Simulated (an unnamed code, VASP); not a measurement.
AlAs: VASP beside the unnamed code

File INCAR:

```
SYSTEM = AlAs
PREC = Accurate
ENCUT = 400
EDIFF = 1E-6
ISMEAR = 0
SIGMA = 0.05
LREAL = .FALSE.
LASPH = .TRUE.
NELM = 120
ALGO = Normal
ISIF = 2
LWAVE = .FALSE.
LCHARG = .FALSE.
LDIPOL = .TRUE.
IDIPOL = 3
DIPOL = 0.5 0.5 0.390
GGA = PE
NBANDS = 51
GGA_COMPAT = .FALSE.
NELMDL = -8
```

The input KPOINTS:

```
regular mesh
0
G
  8 6 1
  0 0 0
```

File POSCAR:

```
AlAs
1.0
    4.0501042478      0.0000000000      0.0000000000
    0.0000000000      5.7277123807      0.0000000000
    0.0000000000      0.0000000000     36.6895886992
Al As
9 9
Direct
    0.0000000000      0.1882405249      0.1823227030
    0.5000000000      0.6051523913      0.2209287890
    0.0000000000      0.1110810720      0.2793703771
    0.5000000000      0.6100349517      0.3336271719
    0.0000000000      0.1112504343      0.3891983679
    0.5000000000      0.6107337120      0.4444377200
    1.0000000000      0.1115962619      0.4991527763
    0.5000000000      0.6122374749      0.5548912350
    0.0000000000      0.0612392685      0.6134203997
    0.5000000000      0.3897462278      0.1622476922
    0.0000000000      0.8567247320      0.2242440983
    0.5000000000      0.3633980738      0.2781043061
    0.0000000000      0.8601630445      0.3343461858
    0.5000000000      0.3611240549      0.3892280445
    1.0000000000      0.8604879203      0.4443492967
    0.5000000000      0.3604489821      0.4999533098
    0.0000000000      0.8611210945      0.5541960092
    0.5000000000      0.3910380852      0.6140837079
```

Input for the unnamed code:

```yaml
crystal:
  lattice:
    - [4.0501042478, 0.0, 0.0]
    - [0.0, 5.7277123807, 0.0]
    - [0.0, 0.0, 36.6895886992]
  atoms:
    - { symbol: Al, position: [0.0, 0.1882405249, 0.182322703] }
    - { symbol: As, position: [0.5, 0.3897462278, 0.1622476922] }
    - { symbol: Al, position: [0.5, 0.6051523913, 0.220928789] }
    - { symbol: As, position: [0.0, 0.856724732, 0.2242440983] }
    - { symbol: Al, position: [0.0, 0.111081072, 0.2793703771] }
    - { symbol: As, position: [0.5, 0.3633980738, 0.2781043061] }
    - { symbol: Al, position: [0.5, 0.6100349517, 0.3336271719] }
    - { symbol: As, position: [0.0, 0.8601630445, 0.3343461858] }
    - { symbol: Al, position: [0.0, 0.1112504343, 0.3891983679] }
    - { symbol: As, position: [0.5, 0.3611240549, 0.3892280445] }
    - { symbol: Al, position: [0.5, 0.610733712, 0.44443772] }
    - { symbol: As, position: [1.0, 0.8604879203, 0.4443492967] }
    - { symbol: Al, position: [1.0, 0.1115962619, 0.4991527763] }
    - { symbol: As, position: [0.5, 0.3604489821, 0.4999533098] }
    - { symbol: Al, position: [0.5, 0.6122374749, 0.554891235] }
    - { symbol: As, position: [0.0, 0.8611210945, 0.5541960092] }
    - { symbol: Al, position: [0.0, 0.0612392685, 0.6134203997] }
    - { symbol: As, position: [0.5, 0.3910380852, 0.6140837079] }
basis:
  ecutwfc: 420
kpoints:
  mp_grid: { grid: [8, 6, 1] }
hamiltonian:
  xc: pbe
  pseudopotentials: { kind: paw, paw: { folder: soft_1 } }
scf:
  occupations: { method: gaussian, width: 0.05 }
  n_extra_bands: 12
  max_iter: 160
output:
  forces: true
  eigenvalues: true
  write_density: true
  write_potential: true
  elf: true
  volumetric_format: npy
efield:
  axis: 3
  dipole_correction: true
```

Alike in both runs: task single point; functional PBE; k mesh 8 × 6 × 1; occupations gaussian, width 0.05 eV; no spin polarisation.

|  | VASP | unnamed code |
| --- | --- | --- |
| version | VASP 6.6.1 | unnamed code |
| potentials or method | VASP PAW PBE potentials, release 64 (Al, As) | scalar-relativistic, plane waves, PAW |
| plane-wave cutoff (eV) | 400 | 420 |
| valence electrons in the cell | 72 | 162 |

```tsv
	VASP	unnamed code	unnamed code less VASP
gap on the k mesh at the Fermi level (eV)	none	none	-
rms of the force components (eV/Å)	0.412	0.413	+0.0007
```

A gap of «none» marks a metal or a gap that the smearing closes. The functional is the same, so the differences come from potentials, cutoffs and numerics. VASP's potentials hold 72 valence electrons a cell and the unnamed code's 162, so a difference there can come from the potentials and not from the codes. The unnamed code's warnings: xc potential rough in thin density.

Cost of the runs:

|  | VASP | unnamed code |
| --- | --- | --- |
| wall time | not given | 31 s |
| run on | 1 core | 8 threads |
| processor | virtual AMD Turin | Intel Xeon Platinum 8375C (Ice Lake) |
| launch command | `mpirun -np 1 vasp_std > vasp.out` | `dft run input.yaml --threads 8 --pin off --max-ram 24576MiB --backend cpu --events-out ev --progress --plain --runs-dir out` |

Each time is that of a single run on a host shared with other jobs, which can slow it. A run may also have computed things that aren't shown. The unnamed code was a development build. These times show the scale of the cost.
